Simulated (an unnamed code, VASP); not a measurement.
# H6PtO3: VASP beside the unnamed code

```
CELL_PARAMETERS angstrom
12.95000 0.00000 0.00000
0.00000 13.49000 0.00000
0.00000 0.00000 10.53000
ATOMIC_POSITIONS crystal
Pt 0.46278 0.49741 0.49992
O 0.64704 0.51868 0.49992
O 0.35145 0.63996 0.49992
O 0.38983 0.33358 0.49992
H 0.65253 0.47478 0.57249
H 0.65253 0.47478 0.42735
H 0.38831 0.66647 0.57249
H 0.38831 0.66647 0.42735
H 0.34749 0.35097 0.57249
H 0.34749 0.35097 0.42735
```

Alike in both runs: task single point; functional PBE; k mesh 1 × 1 × 1; occupations gaussian, width 0.01 eV; no spin polarisation.

|  | VASP | unnamed code |
| --- | --- | --- |
| version | VASP 6.6.1 | unnamed code |
| potentials or method | VASP PAW PBE potentials, release 64 (Pt_sv_GW, O_h, H_h) | scalar-relativistic, plane waves, PAW |
| plane-wave cutoff (eV) | 1000 | 420 |
| valence electrons in the cell | 42 | 42 |

|  | VASP | unnamed code | unnamed code less VASP |
| --- | --- | --- | --- |
| gap on the k mesh at the Fermi level (eV) | 0.87 | 0.87 | -0.003 |
| rms of the force components (eV/Å) | 0.140 | 0.137 | -0.0024 |

The unnamed code's warnings: structure snapped to symmetry.

Spin-orbit coupling is off throughout.

Cost of the runs:

- unnamed code: 4 s of wall time on 2 threads of an Arm Neoverse V2, started by `dft run input.yaml --threads 2 --pin off --max-ram 5120MiB --backend cpu --events-out ev --progress --plain --runs-dir out`.

Each run was timed once on a host shared with other jobs, which can slow it. A run may also have computed things that aren't shown. The unnamed code was a development build.
